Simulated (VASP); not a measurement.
ScAs3W:

```
Sc As W
1.0
     4.98177    0.00000    0.00000
     0.00000    4.98177    0.00000
     0.00000    0.00000    4.98177
Sc As W
1 3 1
Direct
  0.00000 0.00000 0.00000
  0.00000 0.50000 0.50000
  0.50000 0.50000 0.00000
  0.50000 0.00000 0.50000
  0.50000 0.50000 0.50000
```

| Item | Value |
| --- | --- |
| Program | VASP 6.6.1 |
| Task | relaxation of cell and atoms |
| Functional | PBEsol |
| Potentials or basis | VASP PAW PBE potentials, release 64 (Sc_sv, As, W_sv) |
| Cutoff | 600 eV |
| k mesh | 4 × 4 × 4 |
| Occupations | fermi-dirac, width 0.03 eV |
| Spin | no spin polarisation |

At the start: pressure -7.5 GPa; volume 24.73 Å³/atom.

How do energy, volume and symmetry change on relaxing?

Over 4 steps the energy falls by 53.8 meV/atom and the volume is 22.59 Å³/atom (-8.6 %); space group Pm-3m (No. 221, to 0.1 Å) before and after.

Step by step:
| step | energy change (eV) | largest force (eV/Å) | pressure (GPa) | volume (Å³) |
| --- | --- | --- | --- | --- |
| 1 | 0.0000 | 0.0000 | -7.50 | 123.64 |
| 2 | -0.0090 | 0.0000 | 9.97 | 104.05 |
| 3 | -0.2691 | 0.0000 | -0.13 | 113.16 |
| 4 | -0.2692 | 0.0000 | 0.05 | 112.96 |

Final structure:
```
Sc As W
1.0
     4.83402    0.00000    0.00000
     0.00000    4.83402    0.00000
     0.00000    0.00000    4.83402
Sc As W
1 3 1
Direct
  0.00000 0.00000 0.00000
  0.00000 0.50000 0.50000
  0.50000 0.50000 0.00000
  0.50000 0.00000 0.50000
  0.50000 0.50000 0.50000
```

Caveat: the PAW data sets were made with another functional, which shifts forces and pressure a little.

Cost: the PBEsol cell relaxation behind this (5 atoms in its input) needed 99 s of wall time on one MPI rank of Intel Xeon 8481C. The command was `mpirun -np 1 vasp_std > vasp.out`. The host was shared with other jobs.
